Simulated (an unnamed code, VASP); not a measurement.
# One calculation of In3PN2, two programs

The input INCAR:

```
SYSTEM = In3PN2
  PREC = Accurate
  ENCUT = 600
  EDIFF = 1E-7
  ISMEAR = 0
  SIGMA = 0.15
  LREAL = .False.
  LASPH = .True.
  NELM = 120
  ALGO = Normal
  ISIF = 3
  LWAVE = .False.
  LCHARG = .False.
  GGA = PE
  IBRION = 2
  NSW = 36
  EDIFFG = -0.08
  GGA_COMPAT = .False.
  NELMIN = 4
```

Contents of KPOINTS:

```
regular mesh
0
Gamma
  3 3 3
  0 0 0
```

Contents of POSCAR:

```
In3PN2
1.0
    2.2059516300     -6.4273358300      0.0000000000
    2.2059516300      6.4273358300      0.0000000000
    0.0000000000      0.0000000000      3.9351386600
In P N
3 1 2
Direct
    0.1702645300      0.8297354700      0.0000000000
    0.8297354700      0.1702645300      0.0000000000
    0.5000000000      0.5000000000      0.0000000000
    0.0000000000      0.0000000000      0.5000000000
    0.6652198600      0.3347801400      0.0000000000
    0.3347801400      0.6652198600      0.0000000000
```

Input for the unnamed code:

```yaml
crystal:
  lattice:
    - [2.20595163, -6.42733583, 0.0]
    - [2.20595163, 6.42733583, 0.0]
    - [0.0, 0.0, 3.93513866]
  atoms:
    - { symbol: In, position: [0.17026453, 0.82973547, 0.0] }
    - { symbol: In, position: [0.82973547, 0.17026453, 0.0] }
    - { symbol: In, position: [0.5, 0.5, 0.0] }
    - { symbol: P, position: [0.0, 0.0, 0.5] }
    - { symbol: "N", position: [0.66521986, 0.33478014, 0.0] }
    - { symbol: "N", position: [0.33478014, 0.66521986, 0.0] }
basis:
  ecutwfc: 420
kpoints:
  mp_grid: { grid: [3, 3, 3] }
hamiltonian:
  xc: pbe
scf:
  occupations: { method: gaussian, width: 0.15 }
  lower_state_search: "off"
output:
  forces: true
  stress: true
  eigenvalues: true
relax:
  adjacent_minimum: "off"
  f_tol: 0.08
  max_steps: 16
  cell: { stress_tol: 0.8 }
```

Change from the starting cell: species swapped into the SrCu2O3 type (Cmmm, No. 65).

Alike in both runs: task relaxation of cell and atoms; functional PBE; k mesh 3 × 3 × 3; occupations gaussian, width 0.15 eV; no spin polarisation.

|  | VASP | unnamed code |
| --- | --- | --- |
| version | VASP 6.6.1 | unnamed code |
| potentials or method | VASP PAW PBE potentials, release 64 (In_d, P, N) | scalar-relativistic, plane waves, PAW |
| plane-wave cutoff (eV) | 600 | 420 |
| valence electrons in the cell | 54 | 54 |

```csv
,VASP,unnamed code,unnamed code less VASP
"gap on the k mesh at the Fermi level, each at its own relaxed structure (eV)",none,none,-
relaxed volume (Å³/atom),18.79,18.79,-0.001
relaxed length of the cell vector where the two differ most in proportion (Å),6.966,6.925,-0.0412
```

A gap of «none» marks a metal or a gap that the smearing closes.

The k mesh is coarse, so the values compare programs but aren't converged.

How long it took:

- unnamed code: 40 s of wall time on 1 thread of an Intel Xeon at 2.5 GHz (Skylake/Cascade Lake), started by `dft run input.yaml --threads 1 --pin off --max-ram 2560MiB --backend cpu --events-out ev --progress --plain --runs-dir out`.

Each run was timed once on a host shared with other jobs, which can slow it. The unnamed code's time covers its whole relaxation, of 5 steps. The unnamed code was a development build.
